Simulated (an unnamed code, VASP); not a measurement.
## BP: VASP beside the unnamed code

File INCAR:

```
ALGO = Normal
EDIFF = 1E-6
ENCUT = 520
GGA = PE
ISIF = 2
ISMEAR = -1
LASPH = True
LCHARG = False
LREAL = False
LWAVE = False
NBANDS = 11
NELM = 100
PREC = Accurate
SIGMA = 0.02
```

Contents of KPOINTS:

```
k-points
0
Gamma
  10 10 10
```

POSCAR

```
BP
1.0
   -0.0529273656      2.2834377734      2.2834377734
    2.2834377734     -0.0529273656      2.2834377734
    2.2834377734      2.2834377734     -0.0529273656
B P
1 1
Direct
   -0.0007681700     -0.0007681700     -0.0007681700
    0.2507681700      0.2507681700      0.2507681700
```

Input for the unnamed code:

```yaml
crystal:
  lattice:
    - [-0.0529273656, 2.2834377734, 2.2834377734]
    - [2.2834377734, -0.0529273656, 2.2834377734]
    - [2.2834377734, 2.2834377734, -0.0529273656]
  atoms:
    - { symbol: B, position: [-0.00076817, -0.00076817, -0.00076817] }
    - { symbol: P, position: [0.25076817, 0.25076817, 0.25076817] }
kpoints:
  mp_grid: { grid: [10, 10, 10] }
  band_path:
    path:
      - [0.0, 0.0, 0.0]
      - [-0.5, -0.5, 0.0]
      - [-0.375, -0.375, 0.25]
      - [-0.375, 0.0, 0.375]
      - [0.0, 0.0, 0.5]
      - [-0.5, -0.25, 0.25]
      - [0.001302, 0.423177, 0.423177]
    npoints: 1
hamiltonian:
  xc: pbe
scf:
  occupations: { method: fermi_dirac, width: 0.02 }
  n_extra_bands: 4
output:
  forces: true
  stress: true
  eigenvalues: true
```

Change from the starting cell: epitaxial_111 strain +3.0%.

Alike in both runs: task single point; functional PBE; k mesh 10 × 10 × 10; occupations fermi-dirac, width 0.02 eV; no spin polarisation.

|  | VASP | unnamed code |
| --- | --- | --- |
| version | VASP 6.6.1 | unnamed code |
| potentials or method | VASP PAW PBE potentials, release 64 (B, P) | plane waves, PAW |
| plane-wave cutoff (eV) | 520 | 420 |
| valence electrons in the cell | 8 | 8 |

|  | VASP | unnamed code | unnamed code less VASP |
| --- | --- | --- | --- |
| gap on the k mesh at the Fermi level (eV) | 1.14 | 1.15 | +0.005 |
| pressure (GPa) | -6.9 | -6.7 | +0.19 |
| traceless stress, the component that is largest in VASP (GPa) | 3.93 | 3.92 | -0.006 |
| rms of the force components (eV/Å) | 0.015 | 0.016 | +0.0011 |

Atom by atom the forces differ by 0.001 eV/Å (rms over components).

Time and hardware:

|  | VASP | unnamed code |
| --- | --- | --- |
| wall time | not given | 1.8 s |
| run on | 1 core | 2 threads |
| processor | Intel Xeon 8259CL | AMD EPYC 7R13 (Zen 3) |
| launch command | `mpirun -np 1 vasp_std > vasp.out` | `dft run input.yaml --threads 2 --pin off --max-ram 29491MiB --backend cpu --events-out ev --progress --plain --runs-dir out` |

Each time is that of a single run on a host shared with other jobs, which can slow it. A run may also have computed things that aren't shown. The unnamed code was a development build. These times show the scale of the cost.
